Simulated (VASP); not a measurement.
Wanted: the native input for a VASP 6.6.1 run.

- Task: single point
- Functional: PBEsol
- Dispersion: D4
- Potentials or basis: VASP PAW PBE potentials, release 64 (S, Mo_sv, Se, W_sv)
- Cutoff: 400 eV
- k mesh: 12 × 12 × 1
- Occupations: gaussian, width 0.04 eV
- Spin: no spin polarisation
- Dipole correction: yes
- Further INCAR settings: ALGO = Normal; EDIFF = 1e-06; NBANDS = 35; NELMDL = -8

The structure of MoWSe2S2 (an interface model) lies in POSCAR:

```
MoWSe2S2
1.0
    3.1874516748      0.0000000000      0.0000000000
   -1.5937258374      2.7604141237      0.0000000000
    0.0000000000      0.0000000000     24.6000000000
S Mo Se W
2 1 2 1
Direct
    0.6666666667      0.3333333333      0.3106291031
    0.3333333333      0.6666666667      0.5582261857
    0.3333333333      0.6666666667      0.3726678685
    0.6666666667      0.3333333333      0.4417825577
    0.3333333333      0.6666666667      0.6902866344
    0.0000000000      0.0000000000      0.6207165937
```

One way to write it, as run:

INCAR

```
SYSTEM = MoWSe2S2
  PREC = Accurate
  ENCUT = 400
  EDIFF = 1E-6
  ISMEAR = 0
  SIGMA = 0.04
  LREAL = .FALSE.
  LASPH = .TRUE.
  NELM = 120
  ALGO = Normal
  ISIF = 2
  LWAVE = .FALSE.
  LCHARG = .FALSE.
  LDIPOL = .TRUE.
  IDIPOL = 3
  DIPOL = 0.5 0.5 0.499
  GGA = PS
  IVDW = 13
  NBANDS = 35
  GGA_COMPAT = .FALSE.
  NELMDL = -8
```

KPOINTS

```
regular mesh
0
G
  12 12 1
  0 0 0
```

Potentials or basis: VASP PAW PBE potentials, release 64 (S, Mo_sv, Se, W_sv).

The run is started by

```sh
$ cat potpaw_PBE.64/S/POTCAR potpaw_PBE.64/Mo_sv/POTCAR potpaw_PBE.64/Se/POTCAR potpaw_PBE.64/W_sv/POTCAR > POTCAR
$ mpirun -np 1 vasp_std > vasp.out
```

Results of the run:

```json
{
 "Largest force": "0.063 eV/Å",
 "Band gap on the k mesh": "1.08 eV (least direct gap 1.60 eV)",
 "Dispersion energy per atom": "-0.230 eV"
}
```

Caveat: the PAW data sets were made with another functional, which shifts forces and pressure a little; spin-orbit coupling is left out, which moves the levels of the heavy elements.

Run time: 2.6 min on 1 thread of Intel Xeon 8481C, with other jobs on the host, peak memory 0.36 GiB.
